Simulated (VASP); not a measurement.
# Nb: single point with PBE

Crystal: Nb.

```xyz
1
Lattice="-1.6556 1.6556 1.6556 1.6556 -1.6556 1.6556 1.6556 1.6556 -1.6556" Properties=species:S:1:pos:R:3 pbc="T T T"
Nb    0.0000    0.0000    0.0000
```

- Program: VASP 6.6.1
- Task: single point
- Functional: PBE
- Potentials or basis: VASP PAW PBE potentials, release 64 (Nb_sv)
- Cutoff: 500 eV
- k mesh: 18 × 18 × 18
- Occupations: fermi-dirac, width 0.05 eV
- Spin: no spin polarisation

The pressure is -0.4 GPa and the band gap on the k mesh is zero (an odd number of electrons rules out a gap without spin polarisation).

Levels at points of the mesh, in eV from the Fermi level:
```csv
k point,band 2,band 3,band 4,band 5,band 6,band 7,band 8,band 9,band 10,band 11
"(0.00, 0.00, 0.00)",-29.68,-29.68,-29.68,-5.92,0.38,0.38,0.38,3.27,3.27,14.21
"(0.50, 0.00, 0.00)",-31.00,-30.10,-29.69,-3.68,-1.62,2.26,3.29,3.97,6.32,11.61
"(0.50, 0.50, 0.50)",-30.59,-30.59,-30.59,-3.66,-3.66,5.56,5.56,5.56,9.02,9.02
```

Wall time 25 s on 1 thread of Intel Xeon 8481C, on a shared host, peak memory 0.17 GiB.
